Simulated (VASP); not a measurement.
# MgCd3Te4 (P-4m2) in VASP: a series of runs, part 2 of 2

VASP 6.6.1.

## Step 3: Single point, PBE

This run uses another cell than the first one, of 35.65 Å³/atom.

Input file INCAR:

```
SYSTEM = MgCd3Te4
ALGO = Normal ; EDIFF = 1E-6
ENCUT = 600 ; GGA = PE
GGA_COMPAT = .False. ; ISIF = 2
ISMEAR = 0 ; LASPH = .True.
LCHARG = .True. ; LELF = .True.
LREAL = .False. ; LVHAR = .True.
LWAVE = .False. ; NBANDS = 41
NELM = 120 ; PREC = Accurate
SIGMA = 0.1
```

Input file KPOINTS:

```
k-points
0
Gamma
  4 4 2
  0 0 0
```

Input file POSCAR:

```
MgCd3Te4
1.0
    4.6725677954      0.0000000000      0.0000000000
    0.0000000000      4.6725677954      0.0000000000
    0.0000000000      0.0000000000     13.0638070965
Mg Cd Te
1 3 4
Direct
    0.5000000000      0.5000000000      0.0000000000
    0.0000000000      0.0000000000      0.7524898294
    0.0000000000      0.0000000000      0.2475101706
    0.5000000000      0.5000000000      0.5000000000
    0.5000000000      0.0000000000      0.8794491882
    0.0000000000      0.5000000000      0.1205508118
    0.5000000000      0.0000000000      0.3737271714
    0.0000000000      0.5000000000      0.6262728286
```

Potentials or basis: VASP PAW PBE potentials, release 64 (Mg, Cd, Te).

Run with:

```console
$ cat potpaw_PBE.64/Mg/POTCAR potpaw_PBE.64/Cd/POTCAR potpaw_PBE.64/Te/POTCAR > POTCAR
$ mpirun -np 1 vasp_std > vasp.out
```

OUTCAR:

```text
SYSTEM = MgCd3Te4
   EDIFF = 1E-6
   ENCUT = 600
   GGA = PE
   ISIF = 2
   ISMEAR = 0
   LASPH = .True.
   LREAL = .False.
   NELM = 120
   PREC = Accurate

 ion  position               nearest neighbor table
   1  0.500  0.500  0.000-   5 2.82   6 2.82   5 2.82   6 2.82
   2  0.000  0.000  0.752-   8 2.86   8 2.86   5 2.87   5 2.87
   3  0.000  0.000  0.248-   7 2.86   7 2.86   6 2.87   6 2.87
   4  0.500  0.500  0.500-   7 2.86   8 2.86   7 2.86   8 2.86
   5  0.500  0.000  0.879-   1 2.82   1 2.82   2 2.87   2 2.87
   6  0.000  0.500  0.121-   1 2.82   1 2.82   3 2.87   3 2.87
   7  0.500  0.000  0.374-   3 2.86   3 2.86   4 2.86   4 2.86
   8  0.000  0.500  0.626-   2 2.86   2 2.86   4 2.86   4 2.86

  LATTYP: Found a simple tetragonal cell.
 ALAT       =     4.6725677954
 C/A-ratio  =     2.7958518032

  Lattice vectors:

 A1 = (   4.6725677954,   0.0000000000,   0.0000000000)
 A2 = (   0.0000000000,   4.6725677954,   0.0000000000)
 A3 = (   0.0000000000,   0.0000000000,  13.0638070965)

Analysis of symmetry for initial positions (statically):
=====================================================================
 Subroutine PRICEL returns:
 Original cell was already a primitive cell.

 Routine SETGRP: Setting up the symmetry group for a
 simple tetragonal supercell.

 Subroutine GETGRP returns: Found  8 space group operations
 (whereof  8 operations were pure point group operations)
 out of a pool of 16 trial point group operations.

The static configuration has the point symmetry D_2d.

Analysis of symmetry for dynamics (positions and initial velocities):
=====================================================================
 Subroutine PRICEL returns:
 Original cell was already a primitive cell.

 Routine SETGRP: Setting up the symmetry group for a
 simple tetragonal supercell.

 Subroutine GETGRP returns: Found  8 space group operations
 (whereof  8 operations were pure point group operations)
 out of a pool of 16 trial point group operations.

The dynamic configuration has the point symmetry D_2d.

 Subroutine INISYM returns: Found  8 space group operations
 (whereof  8 operations are pure point group operations),
 and found     1 'primitive' translations

----------------------------------------------------------------------------------------

                                     Primitive cell

  volume of cell :     285.2207

  direct lattice vectors                    reciprocal lattice vectors
     4.672567795  0.000000000  0.000000000     0.214015086  0.000000000  0.000000000
     0.000000000  4.672567795  0.000000000     0.000000000  0.214015086  0.000000000
     0.000000000  0.000000000 13.063807096     0.000000000  0.000000000  0.076547364

  length of vectors
     4.672567795  4.672567795 13.063807096     0.214015086  0.214015086  0.076547364

  position of ions in fractional coordinates (direct lattice)
     0.500000000  0.500000000  0.000000000
     0.000000000  0.000000000  0.752489829
     0.000000000  0.000000000  0.247510171
     0.500000000  0.500000000  0.500000000
     0.500000000  0.000000000  0.879449188
     0.000000000  0.500000000  0.120550812
     0.500000000  0.000000000  0.373727171
     0.000000000  0.500000000  0.626272829
[... 47 lines left out ...]
  0.250000  0.000000  0.500000      4.000000
  0.500000  0.000000  0.500000      2.000000
  0.250000  0.250000  0.500000      4.000000
  0.500000  0.250000  0.500000      4.000000
  0.500000  0.500000  0.500000      1.000000
   k-points           NKPTS =     12   k-points in BZ     NKDIM =     12   number of bands    NBANDS=     41
   number of dos      NEDOS =    301   number of ions     NIONS =      8
   total plane-waves  NPLWV = 172800
   dimension x,y,z NGX =    40 NGY =   40 NGZ =  108
   dimension x,y,z NGXF=    80 NGYF=   80 NGZF=  216
   ions per type =               1   3   4
   NGX,Y,Z   is equivalent  to a cutoff of  14.23, 14.23, 13.74 a.u.
   NGXF,Y,Z  is equivalent  to a cutoff of  28.46, 28.46, 27.49 a.u.
 SYSTEM =  MgCd3Te4
   PREC   = accura    normal or accurate (medium, high low for compatibility)
   ISTART =      0    job   : 0-new  1-cont  2-samecut
   ICHARG =      2    charge: 1-file 2-atom 10-const
   ISPIN  =      1    spin polarized calculation?
   LNONCOLLINEAR =      F non collinear calculations
   LSORBIT =      F    spin-orbit coupling
   LASPH  =      T    aspherical Exc in radial PAW
   ENCUT  =  600.0 eV  44.10 Ry    6.64 a.u.   9.33  9.33 26.09*2*pi/ulx,y,z
   NELM   =    120;   NELMIN=  2; NELMDL= -5     # of ELM steps
   EDIFF  = 0.1E-05   stopping-criterion for ELM
   LREAL  =      F    real-space projection
   EDIFFG = 0.1E-04   stopping-criterion for IOM
   NSW    =      0    number of steps for IOM
   IBRION =     -1    ionic relax: 0-MD 1-quasi-New 2-CG
   NFREE  =      0    steps in history (QN), initial steepest desc. (CG)
   ISIF   =      2    stress and relaxation
   ISYM   =      2    0-nonsym 1-usesym 2-fastsym
   POTIM  = 0.5000    time-step for ionic-motion
   TEBEG  =    0.0;   TEEND  =   0.0 temperature during run
   PSTRESS=    0.0 pullay stress
   NELECT =      62.0000    total number of electrons
   NUPDOWN=      -1.0000    fix difference up-down
   EMIN   =  10.00;   EMAX   =-10.00  energy-range for DOS
   EFERMI =   0.00;   METHOD = LEGACY
   ISMEAR =     0;   SIGMA  =   0.10  broadening in eV -4-tet -1-fermi 0-gaus
   EFERMI_NEDOS =   21; number of points for ismear=-14 and -15
   IALGO  =     38    algorithm
   IMIX   =      4    mixing-type and parameters
     AMIX     =   0.40;   BMIX     =  1.00
     AMIX_MAG =   1.60;   BMIX_MAG =  1.00
  volume/ion in A,a.u.               =      35.65       240.60
  Fermi-wavevector in a.u.,A,eV,Ry     =   0.984340  1.860133 13.183024  0.968925
  Thomas-Fermi vector in A             =   2.115565
   LORBIT       =      0    0 simple, 1 ext, 2 COOP (PROOUT), +10 PAW based schemes
   GGA     = PE    functional components
   LHFCALC =     F    Hartree Fock is set to
   AEXX    =    0.0000 exact exchange contribution
   IVDW    =     0    specifies the selected vdW correction
   LEPSILON=     F    determine dielectric tensor
   LRPA    =     F    only Hartree local field effects (RPA)
 non-spin polarized calculation
 Gauss-broadening in eV      SIGMA  =   0.10
  energy-cutoff  :      600.00
  volume of cell :      285.22
 maximum number of plane-waves:      9601
 NGX is ok and might be reduce to    40

 number of electron      62.0000011 magnetization

 Free energy of the ion-electron system (eV)
  ---------------------------------------------------
  ext. energy  EPLUGINS =         0.00000000
  ---------------------------------------------------
  free energy    TOTEN  =       -20.76300222 eV

  energy without entropy =      -20.76300222  energy(sigma->0) =      -20.76300222

 E-fermi :   2.2603     XC(G=0):  -8.1912

 val. band max:        1.8297399074   @ k =   0.0000   0.0000   0.0000
 cond. band min:       2.7989543831   @ k =   0.0000   0.0000   0.0000
 fundamental gap:      0.9692144757
 Fermi energy:         2.2602882530

 k-point     1 :       0.0000    0.0000    0.0000
  band No.  band energies     occupation
      1      -8.8672      2.00000
      2      -8.6161      2.00000
      3      -8.6073      2.00000
      4      -8.2822      2.00000
      5      -6.1502      2.00000
      6      -6.1502      2.00000
[... 517 lines left out ...]
     40       9.2140      0.00000
     41       9.2319      0.00000

------------------------ aborting loop because EDIFF is reached ----------------------------------------

  FORCE on cell =-STRESS in cart. coord.  units (eV):
  Direction    XX          YY          ZZ          XY          YZ          ZX
  --------------------------------------------------------------------------------------
  -------------------------------------------------------------------------------------
  Total        0.4328087      0.4328087      0.3557788      0.0000000     -0.0000000      0.0000000
  in kB        2.4312273      2.4312273      1.9985253      0.0000000     -0.0000000      0.0000000
  external PRESSURE =       2.2869933 kB  Pullay stress =       0.0000000 kB

 VOLUME and BASIS-vectors are now :
 -----------------------------------------------------------------------------
  energy-cutoff  :      600.00
  volume of cell :      285.22
      direct lattice vectors                 reciprocal lattice vectors
     4.672567795  0.000000000  0.000000000     0.214015086  0.000000000  0.000000000
     0.000000000  4.672567795  0.000000000     0.000000000  0.214015086  0.000000000
     0.000000000  0.000000000 13.063807096     0.000000000  0.000000000  0.076547364

 POSITION                                       TOTAL-FORCE (eV/Angst)
 -----------------------------------------------------------------------------------
      2.33628      2.33628      0.00000         0.000000     -0.000000     -0.000000
      0.00000      0.00000      9.83038        -0.000000     -0.000000      0.005438
      0.00000      0.00000      3.23343         0.000000     -0.000000     -0.005438
      2.33628      2.33628      6.53190         0.000000      0.000000     -0.000000
      2.33628      0.00000     11.48895         0.000000     -0.000000      0.017320
      0.00000      2.33628      1.57485         0.000000     -0.000000     -0.017320
      2.33628      0.00000      4.88230         0.000000     -0.000000      0.003251
      0.00000      2.33628      8.18151         0.000000     -0.000000     -0.003251
 -----------------------------------------------------------------------------------
    total drift:                               -0.000000      0.000000      0.000000

  FREE ENERGIE OF THE ION-ELECTRON SYSTEM (eV)
  ---------------------------------------------------
  free  energy   TOTEN  =       -20.7630022164 eV

  energy  without entropy=      -20.7630022163  energy(sigma->0) =      -20.76300222
```

Run time: 5.5 min. Hardware: 1 thread of Oxide Virtual Turin-like, shared host; peak memory 0.47 GiB.

Results:

| Quantity | Value |
| --- | --- |
| Free energy | -20.7630 eV |
| Pressure | 0.2 GPa |
| Largest force | 0.017 eV/Å |
| Band gap on the k mesh | 0.97 eV |

Forces on the atoms (eV/Å):
```
Mg   0.000  0.000  0.000
Cd   0.000  0.000  0.005
Cd   0.000  0.000 -0.005
Cd   0.000  0.000  0.000
Te   0.000  0.000  0.017
Te   0.000  0.000 -0.017
Te   0.000  0.000  0.003
Te   0.000  0.000 -0.003
```

Levels at points of the mesh, in eV from the valence-band top:
```
           k point  band 29  band 30  band 31  band 32  band 33  band 34
(0.00, 0.00, 0.00)    -0.01     0.00     0.00     0.97     2.71     2.78
(0.50, 0.00, 0.00)    -0.59    -0.58    -0.57     1.86     2.21     3.16
(0.50, 0.50, 0.00)    -1.54    -1.54    -1.52     2.59     2.75     2.75
(0.00, 0.00, 0.50)    -0.43    -0.21    -0.21     1.93     2.25     2.74
(0.50, 0.00, 0.50)    -0.64    -0.59    -0.59     2.49     2.52     2.57
(0.50, 0.50, 0.50)    -1.72    -1.68    -1.68     3.13     3.32     3.32
```

Caveat: spin-orbit coupling is left out, which moves the levels of the heavy elements.
